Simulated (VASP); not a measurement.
# O (Fm-3m) in VASP: notebook, part 2 of 2

VASP 6.6.1. Earlier steps stand in the parts before.

## Step 5: Relaxation of cell and atoms, PBE

This run uses another cell than the first one, of 11.12 Å³/atom, 1.366 times its volume.

INCAR reads:

```
PREC = Accurate
ENCUT = 600
EDIFF = 1E-7
ISMEAR = -1
SIGMA = 0.03
LREAL = False
LASPH = True
NELM = 120
ALGO = Normal
ISIF = 3
LWAVE = False
LCHARG = False
GGA = PE
IBRION = 2
NSW = 100
EDIFFG = -0.005
GGA_COMPAT = False
NELMIN = 4
```

KPOINTS reads:

```
regular mesh
0
Gamma
  16 16 16
```

POSCAR reads:

```
O
1.0
    0.0000000000      1.7717639764      1.7717639764
    1.7717639764      0.0000000000      1.7717639764
    1.7717639764      1.7717639764      0.0000000000
O
1
Direct
    0.0000000000      0.0000000000      0.0000000000
```

Potentials or basis: VASP PAW PBE potentials, release 64 (O).

Run with:

```bash
$ cat potpaw_PBE.64/O/POTCAR > POTCAR
$ mpirun -np 1 vasp_std > vasp.out
```

OUTCAR:

```text
PREC = Accurate
   ENCUT = 600
   EDIFF = 1E-7
   ISMEAR = -1
   LREAL = False
   LASPH = True
   NELM = 120
   ISIF = 3
   GGA = PE
   IBRION = 2
   NSW = 100
   EDIFFG = -0.005
   NELMIN = 4

 ion  position               nearest neighbor table
   1  0.000  0.000  0.000-

  LATTYP: Found a face centered cubic cell.
 ALAT       =     3.5435279528

  Lattice vectors:

 A1 = (   0.0000000000,   1.7717639764,   1.7717639764)
 A2 = (   1.7717639764,   0.0000000000,   1.7717639764)
 A3 = (   1.7717639764,   1.7717639764,   0.0000000000)

Analysis of symmetry for initial positions (statically):
=====================================================================
 Subroutine PRICEL returns:
 Original cell was already a primitive cell.

 Routine SETGRP: Setting up the symmetry group for a
 face centered cubic supercell.

 Subroutine GETGRP returns: Found 48 space group operations
 (whereof 48 operations were pure point group operations)
 out of a pool of 48 trial point group operations.

The static configuration has the point symmetry O_h .

Analysis of symmetry for dynamics (positions and initial velocities):
=====================================================================
 Subroutine PRICEL returns:
 Original cell was already a primitive cell.

 Routine SETGRP: Setting up the symmetry group for a
 face centered cubic supercell.

 Subroutine GETGRP returns: Found 48 space group operations
 (whereof 48 operations were pure point group operations)
 out of a pool of 48 trial point group operations.

The dynamic configuration has the point symmetry O_h .

 Subroutine INISYM returns: Found 48 space group operations
 (whereof 48 operations are pure point group operations),
 and found     1 'primitive' translations

----------------------------------------------------------------------------------------

                                     Primitive cell

  volume of cell :      11.1237

  direct lattice vectors                    reciprocal lattice vectors
     0.000000000  1.771763976  1.771763976    -0.282204631  0.282204631  0.282204631
     1.771763976  0.000000000  1.771763976     0.282204631 -0.282204631  0.282204631
     1.771763976  1.771763976  0.000000000     0.282204631  0.282204631 -0.282204631

  length of vectors
     2.505652645  2.505652645  2.505652645     0.488792760  0.488792760  0.488792760

  position of ions in fractional coordinates (direct lattice)
     0.000000000  0.000000000  0.000000000

  ion indices of the primitive-cell ions
   primitive index   ion index
                 1           1

----------------------------------------------------------------------------------------

 KPOINTS: regular mesh

Automatic generation of k-mesh.
 Grid dimensions read from file:
 generate k-points for:   16   16   16

 Generating k-lattice:

  Cartesian coordinates                     Fractional coordinates (reciprocal lattice)
    -0.017637789  0.017637789  0.017637789     0.062500000  0.000000000  0.000000000
     0.017637789 -0.017637789  0.017637789     0.000000000  0.062500000  0.000000000
     0.017637789  0.017637789 -0.017637789     0.000000000  0.000000000  0.062500000

  Length of vectors
     0.030549547  0.030549547  0.030549547

  Shift w.r.t. Gamma in fractional coordinates (k-lattice)
     0.000000000  0.000000000  0.000000000

 Subroutine IBZKPT returns following result:
 ===========================================

 Found    145 irreducible k-points:

 Following reciprocal coordinates:
            Coordinates               Weight
  0.000000  0.000000  0.000000      1.000000
  0.062500  0.000000  0.000000      8.000000
  0.125000  0.000000  0.000000      8.000000
  0.187500  0.000000  0.000000      8.000000
  0.250000  0.000000  0.000000      8.000000
  0.312500  0.000000  0.000000      8.000000
[... 16 lines left out ...]
 -0.125000  0.062500  0.000000     24.000000
 -0.062500  0.062500  0.000000     12.000000
 [... further k-points ...]
   k-points           NKPTS =    145   k-points in BZ     NKDIM =    145   number of bands    NBANDS=      7
   number of dos      NEDOS =    301   number of ions     NIONS =      1
   total plane-waves  NPLWV =   8000
   dimension x,y,z NGX =    20 NGY =   20 NGZ =   20
   dimension x,y,z NGXF=    40 NGYF=   40 NGZF=   40
   ions per type =               1
   NGX,Y,Z   is equivalent  to a cutoff of  13.27, 13.27, 13.27 a.u.
   NGXF,Y,Z  is equivalent  to a cutoff of  26.54, 26.54, 26.54 a.u.
 SYSTEM =  unknown system
   PREC   = accura    normal or accurate (medium, high low for compatibility)
   ISTART =      0    job   : 0-new  1-cont  2-samecut
   ICHARG =      2    charge: 1-file 2-atom 10-const
   ISPIN  =      1    spin polarized calculation?
   LNONCOLLINEAR =      F non collinear calculations
   LSORBIT =      F    spin-orbit coupling
   LASPH  =      T    aspherical Exc in radial PAW
   ENCUT  =  600.0 eV  44.10 Ry    6.64 a.u.   5.00  5.00  5.00*2*pi/ulx,y,z
   NELM   =    120;   NELMIN=  4; NELMDL= -5     # of ELM steps
   EDIFF  = 0.1E-06   stopping-criterion for ELM
   LREAL  =      F    real-space projection
   EDIFFG = -.5E-02   stopping-criterion for IOM
   NSW    =    100    number of steps for IOM
   IBRION =      2    ionic relax: 0-MD 1-quasi-New 2-CG
   NFREE  =      1    steps in history (QN), initial steepest desc. (CG)
   ISIF   =      3    stress and relaxation
   ISYM   =      2    0-nonsym 1-usesym 2-fastsym
   POTIM  = 0.5000    time-step for ionic-motion
   TEBEG  =    0.0;   TEEND  =   0.0 temperature during run
   PSTRESS=    0.0 pullay stress
   NELECT =       6.0000    total number of electrons
   NUPDOWN=      -1.0000    fix difference up-down
   EMIN   =  10.00;   EMAX   =-10.00  energy-range for DOS
   EFERMI =   0.00;   METHOD = LEGACY
   ISMEAR =    -1;   SIGMA  =   0.03  broadening in eV -4-tet -1-fermi 0-gaus
   EFERMI_NEDOS =   21; number of points for ismear=-14 and -15
   IALGO  =     38    algorithm
   IMIX   =      4    mixing-type and parameters
     AMIX     =   0.40;   BMIX     =  1.00
     AMIX_MAG =   1.60;   BMIX_MAG =  1.00
  volume/ion in A,a.u.               =      11.12        75.07
  Fermi-wavevector in a.u.,A,eV,Ry     =   1.332629  2.518304 24.162601  1.775901
  Thomas-Fermi vector in A             =   2.461550
   LORBIT       =      0    0 simple, 1 ext, 2 COOP (PROOUT), +10 PAW based schemes
   GGA     = PE    functional components
   LHFCALC =     F    Hartree Fock is set to
   AEXX    =    0.0000 exact exchange contribution
   IVDW    =     0    specifies the selected vdW correction
   LEPSILON=     F    determine dielectric tensor
   LRPA    =     F    only Hartree local field effects (RPA)
 conjugate gradient relaxation of ions
 non-spin polarized calculation
  energy-cutoff  :      600.00
  volume of cell :       11.12
 maximum number of plane-waves:       388
   NGX =  9   NGY =  9   NGZ =  9

--------------------------------------- Ionic step        1  -------------------------------------------

 number of electron       6.0000003 magnetization

 Free energy of the ion-electron system (eV)
  ---------------------------------------------------
  ext. energy  EPLUGINS =         0.00000000
  ---------------------------------------------------
  free energy    TOTEN  =        -2.00732948 eV

  energy without entropy =       -2.00119278  energy(sigma->0) =       -2.00426113

 E-fermi :  -1.5501     XC(G=0): -10.2648

 val. band max:       -1.5540703301   @ k =  -0.3125   0.3125   0.1250
 cond. band min:      -1.5463507604   @ k =   0.1875   0.1250   0.0625
 fundamental gap:      0.0077195697
 Fermi energy:        -1.5500850541

 k-point     1 :       0.0000    0.0000    0.0000
  band No.  band energies     occupation
      1     -19.8407      2.00000
      2      -0.4327      0.00000
      3      -0.4327      0.00000
      4      -0.4327      0.00000
      5      12.0823      0.00000
      6      29.1431      0.00000
      7      29.1431      0.00000
[... 328 lines left out ...]
  FREE ENERGIE OF THE ION-ELECTRON SYSTEM (eV)
  ---------------------------------------------------
  free  energy   TOTEN  =        -2.2998791350 eV

  energy  without entropy=       -2.2967482116  energy(sigma->0) =       -2.29831367

[... ionic steps 4 to 14 ...]

--------------------------------------- Ionic step       15  -------------------------------------------

 number of electron       5.9999999 magnetization

------------------------ aborting loop because EDIFF is reached ----------------------------------------
[... 65 lines left out ...]
--------------------------------------- Ionic step       17  -------------------------------------------

 number of electron       5.9999999 magnetization

 Free energy of the ion-electron system (eV)
  ---------------------------------------------------
  ext. energy  EPLUGINS =         0.00000000
  ---------------------------------------------------
  free energy    TOTEN  =        -2.30053606 eV

  energy without entropy =       -2.29745757  energy(sigma->0) =       -2.29899682

 E-fermi :   1.9480     XC(G=0): -12.0981

 val. band max:        1.9457862865   @ k =  -0.3750   0.1250   0.0000
 cond. band min:       1.9499853141   @ k =   0.3125   0.3125   0.0000
 fundamental gap:      0.0041990276
 Fermi energy:         1.9480152057

 k-point     1 :       0.0000    0.0000    0.0000
  band No.  band energies     occupation
      1     -19.1641      2.00000
      2       3.8018      0.00000
      3       3.8018      0.00000
      4       3.8018      0.00000
      5      20.2529      0.00000
      6      36.5637      0.00000
      7      36.5637      0.00000
[... 258 lines left out ...]
  FREE ENERGIE OF THE ION-ELECTRON SYSTEM (eV)
  ---------------------------------------------------
  free  energy   TOTEN  =        -2.3005360619 eV

  energy  without entropy=       -2.2974575738  energy(sigma->0) =       -2.29899682

 reached required accuracy - stopping structural energy minimisation
```

OSZICAR:

```text
N       E                     dE             d eps       ncg     rms          rms(c)
DAV:   1     0.690272252745E+01    0.69027E+01   -0.35722E+03  2205   0.885E+02
DAV:   2    -0.195344333078E+01   -0.88562E+01   -0.84301E+01  2415   0.960E+01
[... 111 lines left out ...]
  16 F= -.23005339E+01 E0= -.22989932E+01  d E =-.559905E-04
       N       E                     dE             d eps       ncg     rms          rms(c)
DAV:   1    -0.230055304683E+01   -0.19193E-04   -0.50902E-04  2030   0.245E-01    0.298E-02
DAV:   2    -0.230053790572E+01    0.15141E-04   -0.31440E-05  2030   0.522E-02    0.107E-02
DAV:   3    -0.230053596950E+01    0.19362E-05   -0.87730E-06  2030   0.273E-02    0.911E-04
DAV:   4    -0.230053606192E+01   -0.92426E-07   -0.44012E-08  1015   0.287E-03
  17 F= -.23005361E+01 E0= -.22989968E+01  d E =-.581267E-04
```

CONTCAR:

```text
O
   1.00000000000000
    -0.0000000000000001    1.5846421030577800    1.5846421030577802
     1.5846421030577800    0.0000000000000001    1.5846421030577802
     1.5846421030577800    1.5846421030577800   -0.0000000000000001
  O
     1
Direct
     0.0000000000000000    0.0000000000000000    0.0000000000000000

  0.00000000E+00  0.00000000E+00  0.00000000E+00
```

It took 93 s on 1 thread of Intel Xeon 8259CL, shared host; peak memory 0.13 GiB.

What came out:

```yaml
Free_energy: -2.3005 eV
Relaxed_volume: 7.96 Å³/atom
Relaxed_cell: a = 2.241 Å, b = 2.241 Å, c = 2.241 Å, α = 60.00°, β = 60.00°, γ = 60.00°
Space_group_after_relaxing_to_0.05_Å: Fm-3m (No. 225)
Energy_gained_by_relaxing: 293.2 meV/atom
Ionic_steps: 17
Pressure_after_relaxing: 0.0 GPa
Band_gap_on_the_k_mesh: zero (band 3 reaches 3.80 eV, above the bottom of band 4 at 0.44 eV)
```

The path:
```
step  energy change (eV)  largest force (eV/Å)  pressure (GPa)  volume (Å³)
   1              0.0000                0.0000          -21.03        11.12
   2             -0.2499                0.0000          -12.70         8.94
   3             -0.2925                0.0000           -1.90         8.07
   4             -0.2932                0.0000            0.39         7.94
   5             -0.2931                0.0000           -0.64         7.99
   6             -0.2931                0.0000           -0.62         7.99
   7             -0.2931                0.0000           -0.58         7.99
   8             -0.2931                0.0000           -0.58         7.99
   9             -0.2931                0.0000           -0.57         7.99
  10             -0.2931                0.0000           -0.57         7.99
  11             -0.2932                0.0000           -0.56         7.99
  12             -0.2932                0.0000           -0.55         7.99
  13             -0.2932                0.0000           -0.52         7.99
  14             -0.2932                0.0000           -0.46         7.98
  15             -0.2932                0.0000           -0.35         7.98
  16             -0.2932                0.0000           -0.11         7.96
  17             -0.2932                0.0000            0.00         7.96
```

Final structure:
```yaml
crystal:
  lattice:
    - [0.00000, 1.58464, 1.58464]
    - [1.58464, 0.00000, 1.58464]
    - [1.58464, 1.58464, 0.00000]
  atoms:
    - { symbol: O, position: [0.00000, 0.00000, 0.00000] }
```

Caveat: the volume moved by over 15 % at a fixed basis, so the end points are rough.

## Step 6: Overview

```csv
task,cell,cutoff (eV),gap on the mesh (eV),pressure (GPa)
single point,"a = 2.258 Å, angles 60.0°, 1 atom",520,none,-3.1
single point,"a = 2.273 Å, angles 60.0°, 1 atom",520,none,-5.5
single point,"a = 2.243 Å, angles 60.0°, 1 atom",600,none,-0.4
relaxation of cell and atoms,"relaxed from a = 2.506 Å, angles 60.0°, 1 atom",600,none,0.0
```

Alike in all rows: level PBE; potentials or basis VASP PAW PBE potentials, release 64 (O); no spin polarisation; k mesh 16 × 16 × 16; smearing fermi-dirac 0.03 eV.

Caveats: the volume moved by over 15 % at a fixed basis, so the end points are rough (some runs).

Total energies depend on the potentials used, so only differences within one code and one set of settings carry meaning.
